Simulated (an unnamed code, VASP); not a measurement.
Two plane-wave programs on Si

INCAR

```
PREC     = Accurate       # precision mode
ENCUT    = 520            # plane-wave cutoff, eV
EDIFF    = 1E-6           # SCF threshold, eV
ISMEAR   = 0              # smearing method
SIGMA    = 0.03           # smearing width, eV
LREAL    = False          # projectors in reciprocal space
LASPH    = True           # aspherical terms in the spheres
NELM     = 100            # most SCF steps
ALGO     = Normal         # electronic algorithm
ISIF     = 2              # what is computed and relaxed
LWAVE    = False          # write WAVECAR
LCHARG   = True           # write CHGCAR
GGA      = CA             # functional
LELF     = True           # ELF
LVHAR    = True         
NBANDS   = 16             # bands
```

Contents of KPOINTS:

```
Automatic mesh
0
Gamma
  12 12 12
```

Contents of POSCAR:

```
Si
1.0
   -3.5822262691      3.5822262691      1.6566617414
    3.5822262691     -3.5822262691      1.6566617414
    3.5822262691      3.5822262691     -1.6566617414
Si
4
Direct
    0.1788010600      0.1788010600      0.3576021200
    0.8211989400      0.8211989400      0.6423978800
    0.1788010600      0.8211989400      0.0000000000
    0.8211989400      0.1788010600      0.0000000000
```

Input for the unnamed code:

```yaml
crystal:
  lattice:
    - [-3.5822262691, 3.5822262691, 1.6566617414]
    - [3.5822262691, -3.5822262691, 1.6566617414]
    - [3.5822262691, 3.5822262691, -1.6566617414]
  atoms:
    - { symbol: Si, position: [0.17880106, 0.17880106, 0.35760212] }
    - { symbol: Si, position: [0.82119894, 0.82119894, 0.64239788] }
    - { symbol: Si, position: [0.17880106, 0.82119894, 0.0] }
    - { symbol: Si, position: [0.82119894, 0.17880106, 0.0] }
basis:
  ecutwfc: 420
kpoints:
  mp_grid: { grid: [12, 12, 12] }
hamiltonian:
  xc: lda
scf:
  occupations: { method: gaussian, width: 0.03 }
output:
  forces: true
  stress: true
  eigenvalues: true
```

Alike in both runs: task single point; functional LDA; k mesh 12 × 12 × 12; occupations gaussian, width 0.03 eV; no spin polarisation.

|  | VASP | unnamed code |
| --- | --- | --- |
| version | VASP 6.6.1 | unnamed code |
| potentials or method | VASP PAW LDA potentials, release 64 (Si) | scalar-relativistic, plane waves, PAW |
| plane-wave cutoff (eV) | 520 | 420 |
| valence electrons in the cell | 16 | 16 |

```tsv
	VASP	unnamed code	unnamed code less VASP
gap on the k mesh at the Fermi level (eV)	none	none	-
pressure (GPa)	2.4	2.4	-0.03
traceless stress, the component that is largest in VASP (GPa)	22.71	22.66	-0.048
rms of the force components (eV/Å)	1.363	1.355	-0.0080
```

LDA's correlation is that of Perdew and Zunger in VASP and of Perdew and Wang (1992) in the unnamed code. Atom by atom the forces differ by 0.008 eV/Å (rms over components). A gap of «none» marks a metal or a gap that the smearing closes.

Run times:

|  | unnamed code | VASP |
| --- | --- | --- |
| wall time | 22 s | not given |
| run on | 1 thread | 1 core |
| processor | Intel Xeon at 2.5 GHz (Skylake/Cascade Lake) | Intel Xeon 6975P-C (Granite Rapids) |
| launch command | `dft run input.yaml --threads 1 --pin off --max-ram 2560MiB --backend cpu --events-out ev --progress --plain --runs-dir out` | `mpirun -np 1 vasp_std > vasp.out` |

Each time is that of a single run on a shared host, so it is rough. A run may also have computed things that aren't shown. The unnamed code was a development build. These times show the scale of the cost.
